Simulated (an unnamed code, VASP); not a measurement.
One calculation of BeAl, two programs

Contents of INCAR:

```
SYSTEM = BeAl
PREC = Accurate
ENCUT = 600
EDIFF = 1E-6
ISMEAR = -1
SIGMA = 0.15
LREAL = .FALSE.
LASPH = .TRUE.
NELM = 120
ALGO = Normal
ISIF = 2
LWAVE = .FALSE.
LCHARG = .TRUE.
GGA = PE
LELF = .TRUE.
LVHAR = .TRUE.
NBANDS = 10
GGA_COMPAT = .FALSE.
```

KPOINTS

```
Automatic mesh
0
G
  3 3 3
  0 0 0
```

Contents of POSCAR:

```
BeAl
1.0
   -2.7296330000      0.0461820000      2.8638380000
   -0.0302290000      2.7019570000      2.8797900000
   -2.6758350000      2.6322060000      0.0999800000
Al Be
1 1
Direct
    0.4764810000      0.8243880000      0.9491820000
    0.6617210000      1.0072320000      1.3870880000
```

Input for the unnamed code:

```yaml
crystal:
  lattice:
  - [-2.729633, 0.046182, 2.863838]
  - [-0.030229, 2.701957, 2.87979]
  - [-2.675835, 2.632206, 0.09998]
  atoms:
  - symbol: Al
    position: [0.476481, 0.824388, 0.949182]
  - symbol: Be
    position: [0.661721, 1.007232, 1.387088]
kpoints:
  mp_grid:
    grid: [3, 3, 3]
    shift: [0.0, 0.0, 0.0]
hamiltonian:
  xc: pbe
  dispersion: none
  pseudopotentials:
    kind: all_electron
    lapw: {basis_error: 0.025 meV}
magnetization: {spin_polarized: false}
scf:
  occupations: {method: fermi_dirac, width: 0.15 eV}
  convergence: {dr2_threshold: 2e-10 eV}
  max_iter: 300
  n_bands: 19
output: {forces: true, stress: true}
```

Alike in both runs: task single point; functional PBE; k mesh 3 × 3 × 3; no spin polarisation.

|  | VASP | unnamed code |
| --- | --- | --- |
| version | VASP 6.6.1 | unnamed-code development build |
| potentials or method | VASP PAW PBE potentials, release 64 (Al, Be), cutoff 600 eV | all-electron full-potential LAPW, scalar-relativistic |
| occupations | fermi-dirac, width 0.15 eV | fermi-dirac |

|  | VASP | unnamed code | unnamed code less VASP |
| --- | --- | --- | --- |
| pressure (GPa) | 14.3 | 14.3 | -0.04 |
| traceless stress, the component that is largest in VASP (GPa) | -22.44 | -22.40 | +0.042 |
| rms of the force components (eV/Å) | 5.731 | 5.724 | -0.0068 |

Atom by atom the forces differ by 0.007 eV/Å (rms over components). The unnamed code ran all-electron here, and VASP with PAW potentials.

The k mesh is coarse, so the values compare programs but aren't converged.
